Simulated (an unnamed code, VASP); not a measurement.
H in VASP and in the unnamed code

Contents of INCAR:

```
PREC = Accurate ; ENCUT = 600
EDIFF = 1E-6 ; ISMEAR = -1
SIGMA = 0.05 ; LREAL = F
LASPH = T ; NELM = 60
ALGO = Normal ; ISIF = 3
LWAVE = F ; LCHARG = F
GGA = RP ; IBRION = 2
NSW = 60 ; EDIFFG = -0.01
```

Contents of KPOINTS:

```
regular mesh
0
Gamma
  11 11 11
```

File POSCAR:

```
H
1.0
   -1.6915344700      1.6915344700      2.0584739900
    1.6915344700     -1.6915344700      2.0584739900
    1.6915344700      1.6915344700     -2.0584739900
H
2
Direct
    0.0901377100      0.0901377100      0.0000000000
    0.9098622900      0.9098622900      0.0000000000
```

input.yaml

```yaml
crystal:
  lattice:
    - [-1.69153447, 1.69153447, 2.05847399]
    - [1.69153447, -1.69153447, 2.05847399]
    - [1.69153447, 1.69153447, -2.05847399]
  atoms:
    - { symbol: H, position: [0.09013771, 0.09013771, 0.0] }
    - { symbol: H, position: [0.90986229, 0.90986229, 0.0] }
hamiltonian:
  xc: rpbe
  pseudopotentials: { kind: paw }
kpoints:
  mp_grid: { grid: [11, 11, 11] }
scf:
  occupations: { method: fermi_dirac, width: 0.05 }
output:
  forces: true
  stress: true
  eigenvalues: true
  write_density: true
  write_potential: true
  elf: true
  volumetric_format: npy
relax:
  f_tol: 0.01
  max_steps: 40
  cell: { stress_tol: 0.05 }
```

Alike in both runs: task relaxation of cell and atoms; functional RPBE; k mesh 11 × 11 × 11; occupations fermi-dirac, width 0.05 eV; no spin polarisation.

|  | VASP | unnamed code |
| --- | --- | --- |
| version | VASP 6.6.1 | unnamed code |
| potentials or method | VASP PAW PBE potentials, release 64 (H) | unnamed-code PAW |
| plane-wave cutoff (eV) | 600 | 420 |
| valence electrons in the cell | 2 | 2 |

|  | VASP | unnamed code | unnamed code less VASP |
| --- | --- | --- | --- |
| gap on the k mesh at the Fermi level, each at its own relaxed structure (eV) | 9.51 | 9.54 | +0.029 |
| relaxed volume (Å³/atom) | 15.78 | 19.05 | +3.268 |
| relaxed cell length with the largest relative difference (Å) | 3.477 | 3.705 | +0.2279 |

VASP's potentials were made for PBE, not for RPBE. One of these differences is far larger than is usual between the two programs; its cause wasn't traced.

Noted on VASP's run: the volume moved by over 15 %. Noted on the unnamed code's run: the potentials were made for another functional, which shifts forces and pressure; the volume moved by over 15 %; odd divisions of the mesh miss points on the zone boundary, where band edges often lie, so the gap on the mesh can be too wide; the plane-wave basis is chosen anew once the cell has moved, so the energies of steps on either side of that aren't comparable.

Time and hardware:

|  | VASP | unnamed code |
| --- | --- | --- |
| wall time | not given | 9.3 s |
| run on | 1 core | 2 threads |
| processor | Intel Xeon 6975P-C (Granite Rapids) | Arm Neoverse V2 |
| launch command | `mpirun -np 1 vasp_std > vasp.out` | `dft run input.yaml --threads 2 --pin off --max-ram 5632MiB --backend cpu --events-out ev --progress --plain --runs-dir out` |

Each run was timed once on a host shared with other jobs, which can slow it. The unnamed code's time covers its whole relaxation, of 14 steps. The unnamed code was a development build. These times show the scale of the cost.
